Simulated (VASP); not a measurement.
## Na: single point with PBEsol

Na:

```
Na
1.0
     0.00000    1.89923    1.89923
     1.89923    0.00000    1.89923
     1.89923    1.89923    0.00000
Na
1
Direct
  0.00000 0.00000 0.00000
```

This isn't the form of Na at room conditions, which is bcc.

```yaml
Program: VASP 6.6.1
Task: single point
Functional: PBEsol
Potentials_or_basis: VASP PAW PBE potentials, release 64 (Na_pv)
Cutoff: 500 eV
k_mesh: 22 × 22 × 22
Occupations: gaussian, width 0.1 eV
Spin: no spin polarisation
```

```json
{"Pressure": "47.9 GPa", "Band gap on the k mesh": "zero (an odd number of electrons rules out a gap without spin polarisation)"}
```

Levels at points of the mesh, in eV from the Fermi level:
```
           k point  band 2  band 3  band 4  band 5  band 6  band 7
(0.00, 0.00, 0.00)  -25.27  -25.27   -6.21   18.23   18.23   18.23
(0.50, 0.00, 0.00)  -25.35  -25.35    0.80    1.96   16.37   16.37
(0.50, 0.50, 0.00)  -25.51  -25.51    3.03    3.49    8.96   13.96
```

It used 21 s of CPU time on 1 thread of Intel(R) Xeon(R) Processor (Emerald Rapids), on a shared host.

Caveat: the cell stands under pressure; the PAW data sets were made with another functional, which shifts forces and pressure a little.
